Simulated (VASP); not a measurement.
# CdTe in VASP: notebook

CdTe is run at these levels: LDA; tasks: single point.

Everything below comes from runs of VASP 6.6.1. Logs are shortened: lines on timing, memory, paths and dates and some standing lists are left out, and cuts for length are marked.

### 1 The cell of the first run

The cell holds a slab with vacuum, 6 atoms: a = 4.531 Å, b = 6.407 Å, c = 20.531 Å, α = 90.00°, β = 90.00°, γ = 90.00°.

### 2 Single point, LDA

File INCAR:

```
SYSTEM = CdTe
ALGO = Normal
DIPOL = 0.5 0.5 0.500
EDIFF = 1E-6
ENCUT = 520
IDIPOL = 3
ISIF = 2
ISMEAR = -1
LASPH = .TRUE.
LCHARG = .TRUE.
LDIPOL = .TRUE.
LELF = .TRUE.
LREAL = .FALSE.
LVACPOTAV = .TRUE.
LVHAR = .TRUE.
LWAVE = .FALSE.
NBANDS = 36
NELM = 60
PREC = Accurate
SIGMA = 0.02
```

File KPOINTS:

```
k-points
0
G
  7 5 1
  0 0 0
```

File POSCAR:

```
CdTe
1.0
    4.5307043190      0.0000000000      0.0000000000
    0.0000000000      6.4073834950      0.0000000000
    0.0000000000      0.0000000000     20.5307000000
Cd Te
3 3
Direct
    0.2500000000      0.1250000000      0.3896602571
    0.7500000000      0.6250000000      0.5000000000
    0.2500000000      0.1250000000      0.6103397429
    0.7500000000      0.8750000000      0.3896602571
    0.2500000000      0.3750000000      0.5000000000
    0.7500000000      0.8750000000      0.6103397429
```

Potentials or basis: VASP PAW LDA potentials, release 64 (Cd, Te).

On the command line:

```sh
> cat potpaw_LDA.64/Cd/POTCAR potpaw_LDA.64/Te/POTCAR > POTCAR
> mpirun -np 1 vasp_std > vasp.out
```

OUTCAR:

```text
SYSTEM = CdTe
   EDIFF = 1E-6
   ENCUT = 520
   ISIF = 2
   ISMEAR = -1
   LASPH = .TRUE.
   LREAL = .FALSE.
   NELM = 60
   PREC = Accurate

 ion  position               nearest neighbor table
   1  0.250  0.125  0.390-   4 2.77   4 2.77   5 2.77
   2  0.750  0.625  0.500-   5 2.77   5 2.77   6 2.77   4 2.77
   3  0.250  0.125  0.610-   6 2.77   6 2.77   5 2.77
   4  0.750  0.875  0.390-   1 2.77   1 2.77   2 2.77
   5  0.250  0.375  0.500-   2 2.77   2 2.77   3 2.77   1 2.77
   6  0.750  0.875  0.610-   3 2.77   3 2.77   2 2.77

  LATTYP: Found a simple orthorhombic cell.
 ALAT       =     4.5307043190
 B/A-ratio  =     1.4142135624
 C/A-ratio  =     4.5314588096

  Lattice vectors:

 A1 = (   4.5307043190,   0.0000000000,   0.0000000000)
 A2 = (   0.0000000000,   6.4073834950,   0.0000000000)
 A3 = (   0.0000000000,   0.0000000000,  20.5307000000)

Analysis of symmetry for initial positions (statically):
=====================================================================
 Subroutine PRICEL returns:
 Original cell was already a primitive cell.

 Routine SETGRP: Setting up the symmetry group for a
 simple orthorhombic supercell.

 Subroutine GETGRP returns: Found  4 space group operations
 (whereof  2 operations were pure point group operations)
 out of a pool of  8 trial point group operations.

The static configuration has the point symmetry C_1h.
 The point group associated with its full space group is C_2v.

Analysis of symmetry for dynamics (positions and initial velocities):
=====================================================================
 Subroutine PRICEL returns:
 Original cell was already a primitive cell.

 Routine SETGRP: Setting up the symmetry group for a
 simple orthorhombic supercell.

 Subroutine GETGRP returns: Found  4 space group operations
 (whereof  2 operations were pure point group operations)
 out of a pool of  8 trial point group operations.

The dynamic configuration has the point symmetry C_1h.
 The point group associated with its full space group is C_2v.

 Subroutine INISYM returns: Found  4 space group operations
 (whereof  2 operations are pure point group operations),
 and found     1 'primitive' translations

----------------------------------------------------------------------------------------

                                     Primitive cell

  volume of cell :     596.0054

  direct lattice vectors                    reciprocal lattice vectors
     4.530704319  0.000000000  0.000000000     0.220716235  0.000000000  0.000000000
     0.000000000  6.407383495  0.000000000     0.000000000  0.156069947  0.000000000
     0.000000000  0.000000000 20.530700000     0.000000000  0.000000000  0.048707545

  length of vectors
     4.530704319  6.407383495 20.530700000     0.220716235  0.156069947  0.048707545

  position of ions in fractional coordinates (direct lattice)
     0.250000000  0.125000000  0.389660257
     0.750000000  0.625000000  0.500000000
     0.250000000  0.125000000  0.610339743
     0.750000000  0.875000000  0.389660257
     0.250000000  0.375000000  0.500000000
     0.750000000  0.875000000  0.610339743

  ion indices of the primitive-cell ions
   primitive index   ion index
                 1           1
                 2           2
                 3           3
                 4           4
                 5           5
                 6           6

----------------------------------------------------------------------------------------

 KPOINTS: k-points

Automatic generation of k-mesh.
 Grid dimensions read from file:
 generate k-points for:    7    5    1

 Generating k-lattice:

  Cartesian coordinates                     Fractional coordinates (reciprocal lattice)
     0.031530891  0.000000000  0.000000000     0.142857143  0.000000000  0.000000000
     0.000000000  0.031213989  0.000000000     0.000000000  0.200000000  0.000000000
     0.000000000  0.000000000  0.048707545     0.000000000  0.000000000  1.000000000

  Length of vectors
     0.031530891  0.031213989  0.048707545

  Shift w.r.t. Gamma in fractional coordinates (k-lattice)
     0.000000000  0.000000000  0.000000000

 Subroutine IBZKPT returns following result:
 ===========================================

 Found     12 irreducible k-points:

 Following reciprocal coordinates:
            Coordinates               Weight
  0.000000  0.000000  0.000000      1.000000
  0.142857  0.000000  0.000000      2.000000
  0.285714  0.000000  0.000000      2.000000
  0.428571  0.000000  0.000000      2.000000
  0.000000  0.200000  0.000000      2.000000
  0.142857  0.200000  0.000000      4.000000
  0.285714  0.200000  0.000000      4.000000
  0.428571  0.200000  0.000000      4.000000
  0.000000  0.400000  0.000000      2.000000
  0.142857  0.400000  0.000000      4.000000
  0.285714  0.400000  0.000000      4.000000
  0.428571  0.400000  0.000000      4.000000
   k-points           NKPTS =     12   k-points in BZ     NKDIM =     12   number of bands    NBANDS=     36
   number of dos      NEDOS =    301   number of ions     NIONS =      6
   total plane-waves  NPLWV = 276480
   dimension x,y,z NGX =    36 NGY =   48 NGZ =  160
   dimension x,y,z NGXF=    72 NGYF=   96 NGZF=  320
   ions per type =               3   3
   NGX,Y,Z   is equivalent  to a cutoff of  13.21, 12.45, 12.96 a.u.
   NGXF,Y,Z  is equivalent  to a cutoff of  26.42, 24.91, 25.91 a.u.
 SYSTEM =  CdTe
   PREC   = accura    normal or accurate (medium, high low for compatibility)
   ISTART =      0    job   : 0-new  1-cont  2-samecut
   ICHARG =      2    charge: 1-file 2-atom 10-const
   ISPIN  =      1    spin polarized calculation?
   LNONCOLLINEAR =      F non collinear calculations
   LSORBIT =      F    spin-orbit coupling
   LASPH  =      T    aspherical Exc in radial PAW
   ENCUT  =  520.0 eV  38.22 Ry    6.18 a.u.   8.42 11.91 38.17*2*pi/ulx,y,z
   NELM   =     60;   NELMIN=  2; NELMDL= -5     # of ELM steps
   EDIFF  = 0.1E-05   stopping-criterion for ELM
   LREAL  =      F    real-space projection
   EDIFFG = 0.1E-04   stopping-criterion for IOM
   NSW    =      0    number of steps for IOM
   IBRION =     -1    ionic relax: 0-MD 1-quasi-New 2-CG
   NFREE  =      0    steps in history (QN), initial steepest desc. (CG)
   ISIF   =      2    stress and relaxation
   ISYM   =      2    0-nonsym 1-usesym 2-fastsym
   POTIM  = 0.5000    time-step for ionic-motion
   TEBEG  =    0.0;   TEEND  =   0.0 temperature during run
   PSTRESS=    0.0 pullay stress
   NELECT =      54.0000    total number of electrons
   NUPDOWN=      -1.0000    fix difference up-down
   EMIN   =  10.00;   EMAX   =-10.00  energy-range for DOS
   EFERMI =   0.00;   METHOD = LEGACY
   ISMEAR =    -1;   SIGMA  =   0.02  broadening in eV -4-tet -1-fermi 0-gaus
   EFERMI_NEDOS =   21; number of points for ismear=-14 and -15
   IALGO  =     38    algorithm
   IMIX   =      4    mixing-type and parameters
     AMIX     =   0.40;   BMIX     =  1.00
     AMIX_MAG =   1.60;   BMIX_MAG =  1.00
  volume/ion in A,a.u.               =      99.33       670.34
  Fermi-wavevector in a.u.,A,eV,Ry     =   0.735286  1.389488  7.355919  0.540645
  Thomas-Fermi vector in A             =   1.828445
   LORBIT       =      0    0 simple, 1 ext, 2 COOP (PROOUT), +10 PAW based schemes
   GGA     = CA    functional components
   LHFCALC =     F    Hartree Fock is set to
   AEXX    =    0.0000 exact exchange contribution
   IVDW    =     0    specifies the selected vdW correction
   LEPSILON=     F    determine dielectric tensor
   LRPA    =     F    only Hartree local field effects (RPA)
 non-spin polarized calculation
  energy-cutoff  :      520.00
  volume of cell :      596.01
 maximum number of plane-waves:     16085
 NGX is ok and might be reduce to    36
   NGX = 17   NGY = 23   NGZ = 77

 dipolmoment           0.000000      0.000000      0.000000 electrons x Angstroem

 number of electron      54.0000008 magnetization

 dipolmoment           0.000000      0.000000     -0.000000 electrons x Angstroem

 Free energy of the ion-electron system (eV)
  ---------------------------------------------------
  ext. energy  EPLUGINS =         0.00000000
  ---------------------------------------------------
  free energy    TOTEN  =       -15.91079375 eV

  energy without entropy =      -15.91079375  energy(sigma->0) =      -15.91079375

 E-fermi :  -2.3084     XC(G=0):  -3.6957

 val. band max:       -2.6695636032   @ k =   0.0000   0.0000   0.0000
 cond. band min:      -1.9473454167   @ k =   0.0000   0.0000   0.0000
 fundamental gap:      0.7222181865
 Fermi energy:        -2.3083625571

 k-point     1 :       0.0000    0.0000    0.0000
  band No.  band energies     occupation
      1     -13.8754      2.00000
      2     -13.1047      2.00000
      3     -13.0786      2.00000
      4     -11.0313      2.00000
      5     -11.0052      2.00000
      6     -10.9959      2.00000
[... 28 lines left out ...]
     35       2.3432      0.00000
     36       2.4489      0.00000

 k-point     2 :       0.1429    0.0000    0.0000
  band No.  band energies     occupation
      1     -13.8384      2.00000
      2     -13.0885      2.00000
      3     -13.0540      2.00000
      4     -11.0109      2.00000
      5     -11.0072      2.00000
      6     -10.9772      2.00000
[... 28 lines left out ...]
     35       2.3295      0.00000
     36       2.5395      0.00000

 k-point     3 :       0.2857    0.0000    0.0000
  band No.  band energies     occupation
      1     -13.7542      2.00000
      2     -13.0525      2.00000
      3     -13.0005      2.00000
      4     -11.0024      2.00000
      5     -10.9801      2.00000
      6     -10.9400      2.00000
[... 28 lines left out ...]
     35       2.2780      0.00000
     36       3.0710      0.00000
[... 274 lines left out ...]
 k-point    11 :       0.2857    0.4000    0.0000
  band No.  band energies     occupation
      1     -13.7320      2.00000
      2     -13.0658      2.00000
      3     -13.0001      2.00000
      4     -11.0116      2.00000
      5     -10.9935      2.00000
      6     -10.9447      2.00000
[... 28 lines left out ...]
     35       2.7792      0.00000
     36       3.0211      0.00000

 k-point    12 :       0.4286    0.4000    0.0000
  band No.  band energies     occupation
      1     -13.6826      2.00000
      2     -13.0255      2.00000
      3     -12.9609      2.00000
      4     -11.0094      2.00000
      5     -10.9823      2.00000
      6     -10.9116      2.00000
[... 28 lines left out ...]
     35       2.9432      0.00000
     36       3.2123      0.00000

------------------------ aborting loop because EDIFF is reached ----------------------------------------

  FORCE on cell =-STRESS in cart. coord.  units (eV):
  Direction    XX          YY          ZZ          XY          YZ          ZX
  --------------------------------------------------------------------------------------
  -------------------------------------------------------------------------------------
  Total       -2.0795335     -2.1913354      0.7105935      0.0000000      0.0000000      0.0000000
  in kB       -5.5901866     -5.8907318      1.9102121      0.0000000      0.0000000      0.0000000
  external PRESSURE =      -3.1902354 kB  Pullay stress =       0.0000000 kB

 VOLUME and BASIS-vectors are now :
 -----------------------------------------------------------------------------
  energy-cutoff  :      520.00
  volume of cell :      596.01
      direct lattice vectors                 reciprocal lattice vectors
     4.530704319  0.000000000  0.000000000     0.220716235  0.000000000  0.000000000
     0.000000000  6.407383495  0.000000000     0.000000000  0.156069947  0.000000000
     0.000000000  0.000000000 20.530700000     0.000000000  0.000000000  0.048707545

 POSITION                                       TOTAL-FORCE (eV/Angst)
 -----------------------------------------------------------------------------------
      1.13268      0.80092      8.00000         0.000000     -0.850820      0.661605
      3.39803      4.00461     10.26535         0.000000      0.341690      0.000000
      1.13268      0.80092     12.53070         0.000000     -0.850820     -0.661605
      3.39803      5.60646      8.00000        -0.000000      0.397439     -0.820996
      1.13268      2.40277     10.26535         0.000000      0.565073      0.000000
      3.39803      5.60646     12.53070        -0.000000      0.397439      0.820996
 -----------------------------------------------------------------------------------
    total drift:                                0.000000     -0.000495     -0.000000

  FREE ENERGIE OF THE ION-ELECTRON SYSTEM (eV)
  ---------------------------------------------------
  free  energy   TOTEN  =       -15.9107937538 eV

  energy  without entropy=      -15.9107937531  energy(sigma->0) =      -15.91079375

 vacuum level on the upper side and lower side of the slab         2.511         2.511
```

Run time: 2.9 min. Hardware: 1 thread of Intel Xeon 6975P-C (Granite Rapids), shared host; peak memory 0.54 GiB.

What came out:

* Free energy: -15.9108 eV
* Largest force: 1.078 eV/Å
* Band gap on the k mesh: 0.72 eV

Forces on the atoms (eV/Å):
```
Cd   0.000 -0.851  0.662
Cd   0.000  0.342  0.000
Cd   0.000 -0.851 -0.662
Te   0.000  0.397 -0.821
Te   0.000  0.565  0.000
Te   0.000  0.397  0.821
```

Levels at points of the mesh, in eV from the valence-band top:
```
           k point  band 25  band 26  band 27  band 28  band 29  band 30
(0.00, 0.00, 0.00)    -0.51    -0.36     0.00     0.72     2.19     2.86
```

Caveat: spin-orbit coupling is left out, which moves the levels of the heavy elements.

(Continued in part 2 of 2.)
